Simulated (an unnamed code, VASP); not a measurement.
**Two plane-wave programs on TaS2**

INCAR

```
ALGO     = Normal         # electronic algorithm
DIPOL    = 0.5 0.5 0.349
EDIFF    = 1E-6           # SCF threshold, eV
ENCUT    = 400            # plane-wave cutoff, eV
GGA      = PE             # functional
GGA_COMPAT= False        
IDIPOL   = 3            
ISIF     = 2              # what is computed and relaxed
ISMEAR   = 0              # smearing method
IVDW     = 12             # dispersion correction
LASPH    = True           # aspherical terms in the spheres
LCHARG   = False          # write CHGCAR
LDIPOL   = True         
LREAL    = False          # projectors in reciprocal space
LWAVE    = False          # write WAVECAR
NBANDS   = 18             # bands
NELM     = 120            # most SCF steps
NELMDL   = -8           
PREC     = Accurate       # precision mode
SIGMA    = 0.04           # smearing width, eV
```

File KPOINTS:

```
k-points
0
Gamma
  12 12 1
```

Contents of POSCAR:

```
TaS2
1.0
    3.2858156674      0.0000000000      0.0000000000
   -1.6429078337      2.8455998402      0.0000000000
    0.0000000000      0.0000000000     25.9000000000
S Ta
2 1
Direct
    0.6666666667      0.3333333333      0.2880080391
    0.6666666667      0.3333333333      0.4096232381
    0.3333333333      0.6666666667      0.3488939683
```

Input for the unnamed code:

```yaml
crystal:
  lattice:
    - [3.2858156674, 0.0, 0.0]
    - [-1.6429078337, 2.8455998402, 0.0]
    - [0.0, 0.0, 25.9]
  atoms:
    - { symbol: S, position: [0.6666666667, 0.3333333333, 0.2880080391] }
    - { symbol: Ta, position: [0.3333333333, 0.6666666667, 0.3488939683] }
    - { symbol: S, position: [0.6666666667, 0.3333333333, 0.4096232381] }
basis:
  ecutwfc: 420
kpoints:
  mp_grid: { grid: [12, 12, 1] }
hamiltonian:
  xc: pbe
  dispersion: d3bj
scf:
  occupations: { method: gaussian, width: 0.04 }
  n_extra_bands: 7
  max_iter: 160
output:
  forces: true
  eigenvalues: true
  write_density: true
  write_potential: true
  elf: true
  volumetric_format: npy
efield:
  axis: 3
  dipole_correction: true
```

Alike in both runs: task single point; functional PBE; dispersion D3(BJ); k mesh 12 × 12 × 1; occupations gaussian, width 0.04 eV; no spin polarisation.

```csv
,VASP,unnamed code
version,VASP 6.6.1,unnamed code
potentials or method,"VASP PAW PBE potentials, release 64 (S, Ta_pv), cutoff 400 eV","scalar-relativistic, plane waves, PAW"
valence electrons in the cell,23,25
```

```tsv
	VASP	unnamed code	unnamed code less VASP
gap on the k mesh at the Fermi level (eV)	none	none	-
rms of the force components (eV/Å)	0.022	0.021	-0.0012
```

A gap of «none» marks a metal or a gap that the smearing closes. VASP's potentials hold 23 valence electrons a cell and the unnamed code's 25, so a difference there can come from the potentials and not from the codes. The unnamed code's warnings: xc potential rough in thin density.

Neither program's run includes spin-orbit coupling.

Run times:

- unnamed code: 6.4 s of wall time on 2 threads of an Intel Xeon Platinum 8488C (Sapphire Rapids), started by `dft run input.yaml --threads 2 --pin off --max-ram 5120MiB --backend cpu --events-out ev --progress --plain --runs-dir out`.

Each run was timed once on a shared host, so it is rough. A run may also have computed things that aren't shown. The unnamed code was a development build.
